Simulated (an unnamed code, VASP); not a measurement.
CuH6Os: VASP beside the unnamed code

```
Cu H Os
1.0
     0.00000    3.34461    3.34461
     3.34461    0.00000    3.34461
     3.34461    3.34461    0.00000
Cu H Os
1 6 1
Direct
  0.00000 0.00000 0.00000
  0.75700 0.24300 0.24300
  0.24300 0.75700 0.75700
  0.24300 0.75700 0.24300
  0.75700 0.24300 0.75700
  0.24300 0.24300 0.75700
  0.75700 0.75700 0.24300
  0.50000 0.50000 0.50000
```

Alike in both runs: task relaxation of cell and atoms; functional PBE; k mesh 10 × 10 × 10; occupations gaussian, width 0.1 eV; collinear spin.

```csv
,VASP,unnamed code
version,VASP 6.6.1,unnamed code
potentials or method,"VASP PAW PBE potentials, release 64 (Cu, H, Os)","scalar-relativistic, plane waves, PAW"
plane-wave cutoff (eV),600,420
valence electrons in the cell,25,41
```

The unnamed code gave:

| Property | Result |
| --- | --- |
| gap on the k mesh at the Fermi level, each at its own relaxed structure (eV) | none |
| net moment per atom (μB) | 0.21 |
| size of the moment on the site where the two differ most (μB) | 0.66 |
| relaxed volume (Å³/atom) | 9.53 |
| relaxed length of the cell vector where the two differ most in proportion (Å) | 4.759 |

**Question.** Which values does VASP return?

**Answer.** gap on the k mesh at the Fermi level, each at its own relaxed structure (eV): none; net moment per atom (μB): 0.21; size of the moment on the site where the two differ most (μB): 1.58; relaxed volume (Å³/atom): 9.58; relaxed length of the cell vector where the two differ most in proportion (Å): 4.768.

Site moments also hang on the region over which each program counts them. A gap of «none» marks a metal or a gap that the smearing closes. VASP's potentials hold 25 valence electrons a cell and the unnamed code's 41, so a difference there can come from the potentials and not from the codes.

Spin-orbit coupling is off throughout.

Time and hardware:

|  | VASP | unnamed code |
| --- | --- | --- |
| wall time | not given | 84 s |
| run on | 1 core | 1 thread |
| processor | Intel Xeon 8259CL | Arm Neoverse V1 |
| launch command | `mpirun -np 1 vasp_std > vasp.out` | `dft run input.yaml --threads 1 --pin off --max-ram 2048MiB --backend cpu --events-out ev --progress --plain --runs-dir out` |

Each time is that of a single run on a shared host, so it is rough. The unnamed code's time covers its whole relaxation, of 4 steps. The unnamed code was a development build.
